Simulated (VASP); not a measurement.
# MoS2 in VASP: single point with PBEsol+D3(BJ)

Aim: the single point of MoS2 with PBEsol+D3(BJ).

Everything below comes from runs of VASP 6.6.1. Logs are shortened: lines on timing, memory, paths and dates and some standing lists are left out, and cuts for length are marked.

## Step 1: The cell of the first run

The cell holds a slab with vacuum, 3 atoms: a = 3.149 Å, b = 3.149 Å, c = 24.520 Å, α = 90.00°, β = 90.00°, γ = 120.00°.

## Step 2: Single point, PBEsol+D3(BJ)

Contents of INCAR:

```
SYSTEM = MoS2
  PREC = Accurate
  ENCUT = 400
  EDIFF = 1E-6
  ISMEAR = 0
  SIGMA = 0.04
  LREAL = .FALSE.
  LASPH = .TRUE.
  NELM = 120
  ALGO = Normal
  ISIF = 2
  LWAVE = .FALSE.
  LCHARG = .FALSE.
  LDIPOL = .TRUE.
  IDIPOL = 3
  DIPOL = 0.5 0.5 0.380
  GGA = PS
  IVDW = 12
  NBANDS = 20
  GGA_COMPAT = .FALSE.
  NELMDL = -8
```

Contents of KPOINTS:

```
regular mesh
0
G
  12 12 1
  0 0 0
```

Contents of POSCAR:

```
MoS2
1.0
    3.1491125346      0.0000000000      0.0000000000
   -1.5745562673      2.7272114543      0.0000000000
    0.0000000000      0.0000000000     24.5200000000
S Mo
2 1
Direct
    0.6666666667      0.3333333333      0.3162953286
    0.6666666667      0.3333333333      0.4427716459
    0.3333333333      0.6666666667      0.3795493160
```

Potentials or basis: VASP PAW PBE potentials, release 64 (S, Mo_sv).

Launch:

```
cat potpaw_PBE.64/S/POTCAR potpaw_PBE.64/Mo_sv/POTCAR > POTCAR
mpirun -np 1 vasp_std > vasp.out
```

OUTCAR:

```text
SYSTEM = MoS2
   PREC = Accurate
   ENCUT = 400
   EDIFF = 1E-6
   ISMEAR = 0
   LREAL = .FALSE.
   LASPH = .TRUE.
   NELM = 120
   ISIF = 2
   GGA = PS
   IVDW = 12
   NELMDL = -8
 IVDW          = 12

 ion  position               nearest neighbor table
   1  0.667  0.333  0.316-   3 2.39   3 2.39   3 2.39
   2  0.667  0.333  0.443-   3 2.39   3 2.39   3 2.39
   3  0.333  0.667  0.380-   2 2.39   2 2.39   2 2.39   1 2.39   1 2.39   1 2.39

  LATTYP: Found a hexagonal cell.
 ALAT       =     3.1491125346
 C/A-ratio  =     7.7863206635

  Lattice vectors:

 A1 = (   3.1491125346,   0.0000000000,   0.0000000000)
 A2 = (  -1.5745562673,   2.7272114543,   0.0000000000)
 A3 = (   0.0000000000,   0.0000000000,  24.5200000000)

Analysis of symmetry for initial positions (statically):
=====================================================================
 Subroutine PRICEL returns:
 Original cell was already a primitive cell.

 Routine SETGRP: Setting up the symmetry group for a
 hexagonal supercell.

 Subroutine GETGRP returns: Found  6 space group operations
 (whereof  6 operations were pure point group operations)
 out of a pool of 24 trial point group operations.

The static configuration has the point symmetry C_3v.

Analysis of symmetry for dynamics (positions and initial velocities):
=====================================================================
 Subroutine PRICEL returns:
 Original cell was already a primitive cell.

 Routine SETGRP: Setting up the symmetry group for a
 hexagonal supercell.

 Subroutine GETGRP returns: Found  6 space group operations
 (whereof  6 operations were pure point group operations)
 out of a pool of 24 trial point group operations.

The dynamic configuration has the point symmetry C_3v.

 Subroutine INISYM returns: Found  6 space group operations
 (whereof  6 operations are pure point group operations),
 and found     1 'primitive' translations

----------------------------------------------------------------------------------------

                                     Primitive cell

  volume of cell :     210.5850

  direct lattice vectors                    reciprocal lattice vectors
     3.149112535  0.000000000  0.000000000     0.317549782  0.183337452  0.000000000
    -1.574556267  2.727211454  0.000000000     0.000000000  0.366674905  0.000000000
     0.000000000  0.000000000 24.520000000     0.000000000  0.000000000  0.040783034

  length of vectors
     3.149112535  3.149112535 24.520000000     0.366674905  0.366674905  0.040783034

  position of ions in fractional coordinates (direct lattice)
     0.666666667  0.333333333  0.316295329
     0.666666667  0.333333333  0.442771646
     0.333333333  0.666666667  0.379549316

  ion indices of the primitive-cell ions
   primitive index   ion index
                 1           1
                 2           2
                 3           3

----------------------------------------------------------------------------------------

 KPOINTS: regular mesh

Automatic generation of k-mesh.
 Grid dimensions read from file:
 generate k-points for:   12   12    1

 Generating k-lattice:

  Cartesian coordinates                     Fractional coordinates (reciprocal lattice)
     0.026462482  0.015278121  0.000000000     0.083333333 -0.000000000  0.000000000
     0.000000000  0.030556242  0.000000000     0.000000000  0.083333333  0.000000000
     0.000000000  0.000000000  0.040783034     0.000000000  0.000000000  1.000000000

  Length of vectors
     0.030556242  0.030556242  0.040783034

  Shift w.r.t. Gamma in fractional coordinates (k-lattice)
     0.000000000  0.000000000  0.000000000

 Subroutine IBZKPT returns following result:
 ===========================================

 Found     19 irreducible k-points:

 Following reciprocal coordinates:
            Coordinates               Weight
  0.000000  0.000000  0.000000      1.000000
  0.083333 -0.000000  0.000000      6.000000
  0.166667  0.000000  0.000000      6.000000
  0.250000 -0.000000  0.000000      6.000000
  0.333333 -0.000000  0.000000      6.000000
  0.416667 -0.000000  0.000000      6.000000
[... 11 lines left out ...]
  0.333333  0.250000  0.000000     12.000000
  0.333333  0.333333  0.000000      2.000000
   k-points           NKPTS =     19   k-points in BZ     NKDIM =     19   number of bands    NBANDS=     20
   number of dos      NEDOS =    301   number of ions     NIONS =      3
   total plane-waves  NPLWV =  92160
   dimension x,y,z NGX =    24 NGY =   24 NGZ =  160
   dimension x,y,z NGXF=    48 NGYF=   48 NGZF=  320
   ions per type =               2   1
   NGX,Y,Z   is equivalent  to a cutoff of  12.67, 12.67, 10.85 a.u.
   NGXF,Y,Z  is equivalent  to a cutoff of  25.34, 25.34, 21.70 a.u.
 SYSTEM =  MoS2
   PREC   = accura    normal or accurate (medium, high low for compatibility)
   ISTART =      0    job   : 0-new  1-cont  2-samecut
   ICHARG =      2    charge: 1-file 2-atom 10-const
   ISPIN  =      1    spin polarized calculation?
   LNONCOLLINEAR =      F non collinear calculations
   LSORBIT =      F    spin-orbit coupling
   LASPH  =      T    aspherical Exc in radial PAW
   ENCUT  =  400.0 eV  29.40 Ry    5.42 a.u.   5.14  5.14 39.99*2*pi/ulx,y,z
   NELM   =    120;   NELMIN=  2; NELMDL= -8     # of ELM steps
   EDIFF  = 0.1E-05   stopping-criterion for ELM
   LREAL  =      F    real-space projection
[... 7 lines left out ...]
   TEBEG  =    0.0;   TEEND  =   0.0 temperature during run
   PSTRESS=    0.0 pullay stress
   NELECT =      26.0000    total number of electrons
   NUPDOWN=      -1.0000    fix difference up-down
   EMIN   =  10.00;   EMAX   =-10.00  energy-range for DOS
   EFERMI =   0.00;   METHOD = LEGACY
   ISMEAR =     0;   SIGMA  =   0.04  broadening in eV -4-tet -1-fermi 0-gaus
   EFERMI_NEDOS =   21; number of points for ismear=-14 and -15
   IALGO  =     38    algorithm
   IMIX   =      4    mixing-type and parameters
     AMIX     =   0.40;   BMIX     =  1.00
     AMIX_MAG =   1.60;   BMIX_MAG =  1.00
  volume/ion in A,a.u.               =      70.20       473.70
  Fermi-wavevector in a.u.,A,eV,Ry     =   0.815186  1.540478  9.041459  0.664528
  Thomas-Fermi vector in A             =   1.925229
   LORBIT       =      0    0 simple, 1 ext, 2 COOP (PROOUT), +10 PAW based schemes
   GGA     = PS    functional components
   LHFCALC =     F    Hartree Fock is set to
   AEXX    =    0.0000 exact exchange contribution
   IVDW    =    12    specifies the selected vdW correction
   LEPSILON=     F    determine dielectric tensor
   LRPA    =     F    only Hartree local field effects (RPA)
 non-spin polarized calculation
 Gauss-broadening in eV      SIGMA  =   0.04
  energy-cutoff  :      400.00
  volume of cell :      210.59
 maximum number of plane-waves:      3854
 NGX is ok and might be reduce to    24
   NGX = 11   NGY = 11   NGZ = 79

 dipolmoment           0.000000      0.000000     -0.000080 electrons x Angstroem

 number of electron      25.9999998 magnetization

 dipolmoment           0.000000      0.000000      0.000032 electrons x Angstroem

 Free energy of the ion-electron system (eV)
  ---------------------------------------------------
  ext. energy  EPLUGINS =         0.00000000
  ---------------------------------------------------
  free energy    TOTEN  =       -23.42188878 eV

  energy without entropy =      -23.42188878  energy(sigma->0) =      -23.42188878

 E-fermi :  -2.4022     XC(G=0):  -3.1622

 val. band max:       -2.7351475275   @ k =   0.3333   0.3333   0.0000
 cond. band min:      -0.9652382266   @ k =   0.3333   0.3333   0.0000
 fundamental gap:      1.7699093009
 Fermi energy:        -2.4021777892

 k-point     1 :       0.0000    0.0000    0.0000
  band No.  band energies     occupation
      1     -63.4241      2.00000
      2     -37.6351      2.00000
      3     -37.3829      2.00000
      4     -37.3829      2.00000
      5     -16.9385      2.00000
      6     -15.5555      2.00000
[... 12 lines left out ...]
     19       2.9478      0.00000
     20       3.3811      0.00000

 k-point     2 :       0.0833   -0.0000    0.0000
  band No.  band energies     occupation
      1     -63.4212      2.00000
      2     -37.6294      2.00000
      3     -37.4120      2.00000
      4     -37.3895      2.00000
      5     -16.8296      2.00000
      6     -15.5120      2.00000
[... 12 lines left out ...]
     19       3.0864      0.00000
     20       3.5591      0.00000

 k-point     3 :       0.1667    0.0000    0.0000
  band No.  band energies     occupation
      1     -63.4132      2.00000
      2     -37.6136      2.00000
      3     -37.4912      2.00000
      4     -37.4074      2.00000
      5     -16.5198      2.00000
      6     -15.3884      2.00000
[... 12 lines left out ...]
     19       3.4917      0.00000
     20       3.9859      0.00000

 k-point     4 :       0.2500   -0.0000    0.0000
  band No.  band energies     occupation
      1     -63.4021      2.00000
      2     -37.5981      2.00000
      3     -37.5920      2.00000
      4     -37.4320      2.00000
      5     -16.0605      2.00000
      6     -15.2066      2.00000
[... 12 lines left out ...]
     19       4.1250      0.00000
     20       4.6516      0.00000

 k-point     5 :       0.3333   -0.0000    0.0000
  band No.  band energies     occupation
      1     -63.3911      2.00000
      2     -37.7030      2.00000
      3     -37.5703      2.00000
      4     -37.4563      2.00000
      5     -15.5432      2.00000
      6     -15.0064      2.00000
[... 12 lines left out ...]
     19       4.8115      0.00000
     20       5.2608      0.00000

 k-point     6 :       0.4167   -0.0000    0.0000
  band No.  band energies     occupation
      1     -63.3830      2.00000
      2     -37.7787      2.00000
      3     -37.5543      2.00000
      4     -37.4741      2.00000
      5     -15.1099      2.00000
      6     -14.8450      2.00000
[... 12 lines left out ...]
     19       5.0745      0.00000
     20       5.3359      0.00000

 k-point     7 :       0.5000   -0.0000    0.0000
  band No.  band energies     occupation
      1     -63.3800      2.00000
      2     -37.8063      2.00000
      3     -37.5486      2.00000
      4     -37.4806      2.00000
      5     -14.9352      2.00000
      6     -14.7822      2.00000
[... 12 lines left out ...]
     19       5.1814      0.00000
     20       5.6373      0.00000
[... 162 lines left out ...]
 k-point    15 :       0.3333    0.1667    0.0000
  band No.  band energies     occupation
      1     -63.3801      2.00000
      2     -37.7536      2.00000
      3     -37.5486      2.00000
      4     -37.5357      2.00000
      5     -14.9578      2.00000
      6     -14.7622      2.00000
[... 12 lines left out ...]
     19       6.0013      0.00000
     20       6.0136      0.00000

 k-point    16 :       0.4167    0.1667    0.0000
  band No.  band energies     occupation
      1     -63.3775      2.00000
      2     -37.7718      2.00000
      3     -37.5472      2.00000
      4     -37.5435      2.00000
      5     -14.8049      2.00000
      6     -14.7015      2.00000
[... 12 lines left out ...]
     19       6.5215      0.00000
     20       6.5383      0.00000

 k-point    17 :       0.2500    0.2500    0.0000
  band No.  band energies     occupation
      1     -63.3801      2.00000
      2     -37.7286      2.00000
      3     -37.5615      2.00000
      4     -37.5485      2.00000
      5     -14.9652      2.00000
      6     -14.7555      2.00000
[... 12 lines left out ...]
     19       5.7328      0.00000
     20       6.0334      0.00000

 k-point    18 :       0.3333    0.2500    0.0000
  band No.  band energies     occupation
      1     -63.3760      2.00000
      2     -37.7338      2.00000
      3     -37.6036      2.00000
      4     -37.5406      2.00000
      5     -14.7296      2.00000
      6     -14.6520      2.00000
[... 12 lines left out ...]
     19       5.5687      0.00000
     20       6.6546      0.00000

 k-point    19 :       0.3333    0.3333    0.0000
  band No.  band energies     occupation
      1     -63.3745      2.00000
      2     -37.7025      2.00000
      3     -37.6527      2.00000
      4     -37.5377      2.00000
      5     -14.6446      2.00000
      6     -14.6080      2.00000
[... 12 lines left out ...]
     19       4.9331      0.00000
     20       6.9486      0.00000

------------------------ aborting loop because EDIFF is reached ----------------------------------------

 vacuum level on the upper side and lower side of the slab       (xc-potential included)        -0.008        -0.008

 Edisp (eV)   -0.73562

 E8    (eV) :    -0.4823

  FORCE on cell =-STRESS in cart. coord.  units (eV):
  Direction    XX          YY          ZZ          XY          YZ          ZX
  --------------------------------------------------------------------------------------
  -------------------------------------------------------------------------------------
  Total      -0.99560    -0.99560     0.02924     0.00000     0.00000    -0.00000
  in kB      -7.57477    -7.57477     0.22249     0.00000     0.00000    -0.00000
  external pressure =       -4.98 kB  Pullay stress =        0.00 kB

 VOLUME and BASIS-vectors are now :
 -----------------------------------------------------------------------------
  energy-cutoff  :      400.00
  volume of cell :      210.59
      direct lattice vectors                 reciprocal lattice vectors
     3.149112535  0.000000000  0.000000000     0.317549782  0.183337452  0.000000000
    -1.574556267  2.727211454  0.000000000     0.000000000  0.366674905  0.000000000
     0.000000000  0.000000000 24.520000000     0.000000000  0.000000000  0.040783034

 POSITION                                       TOTAL-FORCE (eV/Angst)
 -----------------------------------------------------------------------------------
      1.57456      0.90907      7.75556         0.000000     -0.000000     -0.040412
      1.57456      0.90907     10.85676         0.000000     -0.000000      0.052710
     -0.00000      1.81814      9.30655        -0.000000      0.000000     -0.012298
 -----------------------------------------------------------------------------------
    total drift:                                0.000000     -0.000000     -0.000001

  FREE ENERGIE OF THE ION-ELECTRON SYSTEM (eV)
  ---------------------------------------------------
  free  energy   TOTEN  =       -24.1575123530 eV

  energy  without entropy=      -24.1575123530  energy(sigma->0) =      -24.15751235

 vacuum level on the upper side and lower side of the slab         3.218         3.218
```

It took 86 s on 1 thread of Intel Xeon 8481C, shared host; peak memory 0.29 GiB.

Results:

```
Free energy                : -24.1575 eV
Largest force              : 0.053 eV/Å
Band gap on the k mesh     : 1.77 eV
Dispersion energy per atom : -0.245 eV
```

Forces in eV/Å, atoms in the order of the input:
```
S    0.000  0.000 -0.040
S    0.000  0.000  0.053
Mo   0.000  0.000 -0.012
```

Levels at points of the mesh, in eV from the valence-band top:
```
           k point  band 10  band 11  band 12  band 13  band 14  band 15  band 16  band 17
(0.00, 0.00, 0.00)    -1.80    -1.49    -1.49    -0.02     2.89     2.89     3.18     3.18
(0.50, 0.00, 0.00)    -3.22    -1.88    -0.91    -0.64     2.38     2.91     3.98     4.51
```

Caveat: the PAW data sets were made with another functional, which shifts forces and pressure a little.
